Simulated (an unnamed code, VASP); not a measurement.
## Ti3Al: VASP beside the unnamed code

```
Ti Al
1.0
     0.00000    3.14820    3.14820
     3.14820    0.00000    3.14820
     3.14820    3.14820    0.00000
Ti Al
3 1
Cartesian
  4.7223 4.7223 4.7223
  1.5741 1.5741 1.5741
  0.0000 0.0000 0.0000
  3.1482 3.1482 3.1482
```

Alike in both runs: task relaxation of cell and atoms; functional LDA; k mesh 10 × 10 × 10; occupations fermi-dirac, width 0.15 eV; no spin polarisation.

|  | VASP | unnamed code |
| --- | --- | --- |
| version | VASP 6.6.1 | unnamed code |
| potentials or method | VASP PAW LDA potentials, release 64 (Ti_sv, Al), cutoff 600 eV | scalar-relativistic, plane waves, PAW |
| valence electrons in the cell | 39 | 39 |

```tsv
	VASP	unnamed code	unnamed code less VASP
gap on the k mesh at the Fermi level, each at its own relaxed structure (eV)	none	none	-
relaxed volume (Å³/atom)	15.69	15.68	-0.004
relaxed cell length with the largest relative difference (Å)	4.460	4.460	-0.0004
```

LDA's correlation is that of Perdew and Zunger in VASP and of Perdew and Wang (1992) in the unnamed code. A gap of «none» marks a metal or a gap that the smearing closes.

Cost of the runs:

- unnamed code: 3 s of wall time on 4 threads of an Intel Xeon 6975P-C (Granite Rapids), started by `dft run input.yaml --threads 4 --pin off --max-ram 10240MiB --backend cpu --events-out ev --progress --plain --runs-dir out`.

Each time is that of a single run on a host shared with other jobs, which can slow it. The unnamed code's time covers its whole relaxation, of 4 steps. The unnamed code was a development build. These times show the scale of the cost.
